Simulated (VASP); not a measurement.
Crystal: Rh.

```
Rh
1.0
     4.00118    0.00000    0.00000
     0.00000    4.00118    0.00000
     0.00000    0.00000    4.00118
Rh
4
Direct
  0.03000 0.03000 0.03000
  0.47000 0.97000 0.53000
  0.53000 0.47000 0.97000
  0.97000 0.53000 0.47000
```

| Quantity | Value |
| --- | --- |
| Program | VASP 6.6.1 |
| Task | relaxation of cell and atoms |
| Functional | PBE |
| Potentials or basis | VASP PAW PBE potentials, release 64 (Rh_pv) |
| Cutoff | 600 eV |
| k mesh | 4 × 4 × 4 |
| Occupations | gaussian, width 0.1 eV |
| Spin | no spin polarisation |

At the start: pressure -17.1 GPa; volume 16.01 Å³/atom.

Problem. How do energy, volume and symmetry change on relaxing?

Solution. Over 10 steps the energy falls by 264.9 meV/atom and the volume is 14.16 Å³/atom (-11.6 %); space group P2_13 (No. 198, to 0.1 Å) before, Fm-3m (No. 225, to 0.1 Å).

The path:
| step | energy change (eV) | largest force (eV/Å) | pressure (GPa) | volume (Å³) |
| --- | --- | --- | --- | --- |
| 1 | 0.0000 | 0.7884 | -17.12 | 64.06 |
| 2 | 0.7286 | 2.5501 | 56.42 | 49.47 |
| 3 | -0.3975 | 1.3660 | 1.12 | 57.95 |
| 4 | -0.3985 | 1.3933 | 2.12 | 57.71 |
| 5 | -0.7449 | 1.2929 | 3.30 | 56.54 |
| 6 | -0.7138 | 1.1332 | 20.21 | 53.10 |
| 7 | -0.9968 | 0.4355 | 7.35 | 55.07 |
| 8 | -1.0047 | 0.2190 | 8.78 | 54.76 |
| 9 | -0.7902 | 0.2364 | -16.00 | 61.14 |
| 10 | -1.0594 | 0.0256 | -0.45 | 56.62 |

Final structure:
```
CELL_PARAMETERS angstrom
3.83997 0.00000 0.00000
0.00000 3.83997 0.00000
0.00000 0.00000 3.83997
ATOMIC_POSITIONS crystal
Rh 0.00044 0.00044 0.00044
Rh 0.49956 0.99956 0.50044
Rh 0.50044 0.49956 0.99956
Rh 0.99956 0.50044 0.49956
```

Caveat: the k points lie up to 0.41 Å⁻¹ apart in the final cell, too coarse for converged energies and pressures of a metal.

The PBE cell relaxation behind this (4 atoms in its input) took 69 s (wall time) on one MPI rank of Intel Xeon 6975P-C (Granite Rapids). Command: `mpirun -np 1 vasp_std > vasp.out`. The host was shared with other jobs.
